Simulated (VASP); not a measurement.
Wanted: the native input for a VASP 6.6.1 run.

```yaml
Task: single point
Functional: PBE
Potentials_or_basis: VASP PAW PBE potentials, release 64 (Mg, Ge_d, Sb)
Cutoff: 600 eV
k_mesh: 4 × 4 × 4
Occupations: fermi-dirac, width 0.001 eV
Spin: no spin polarisation
Dipole_correction: no
Further_INCAR_settings: ALGO = Normal; EDIFF = 1e-06; NBANDS = 21
```

The structure of MgGeSb2 lies in POSCAR:

```
MgGeSb2
1.0
    2.2368272248      1.2914328004      7.3713003762
   -2.2368272248      1.2914328004      7.3713003762
    0.0000000000     -2.5828656008      7.3713003762
Mg Ge Sb
1 1 2
Direct
    1.0058516103      0.0058516103      0.0058516103
    0.4932466676      0.4932466676      0.4932466676
    0.3763498914      0.3763498914      0.3763498914
    0.8745518306      0.8745518306      0.8745518306
```

The input as run:

INCAR

```
SYSTEM = MgGeSb2
PREC     = Accurate       ! precision mode
ENCUT    = 600            ! plane-wave cutoff, eV
EDIFF    = 1E-6           ! SCF threshold, eV
ISMEAR   = -1             ! smearing method
SIGMA    = 0.001          ! smearing width, eV
LREAL    = .False.        ! projectors in reciprocal space
LASPH    = .True.         ! aspherical terms in the spheres
NELM     = 120            ! most SCF steps
ALGO     = Normal         ! electronic algorithm
ISIF     = 2              ! what is computed and relaxed
LWAVE    = .False.        ! write WAVECAR
LCHARG   = .False.        ! write CHGCAR
GGA      = PE             ! functional
NBANDS   = 21             ! bands
GGA_COMPAT= .False.
```

KPOINTS

```
Automatic mesh
0
Gamma
  4 4 4
  0 0 0
```

Potentials or basis: VASP PAW PBE potentials, release 64 (Mg, Ge_d, Sb).

The run is started by

```console
$ cat potpaw_PBE.64/Mg/POTCAR potpaw_PBE.64/Ge_d/POTCAR potpaw_PBE.64/Sb/POTCAR > POTCAR
$ mpirun -np 1 vasp_std > vasp.out
```

Results of the run:

- Pressure: 1.4 GPa
- Largest force: 0.344 eV/Å
- Band gap on the k mesh: zero (bands 13 and 14 overlap by 0.55 eV)

Caveat: the k points lie up to 0.41 Å⁻¹ apart, too coarse for converged energies and pressures of a metal; spin-orbit coupling is left out, which moves the levels of the heavy elements.

Wall time 100 s on 1 thread of Intel(R) Xeon(R) Processor (Emerald Rapids) (shared host), peak memory 0.56 GiB.
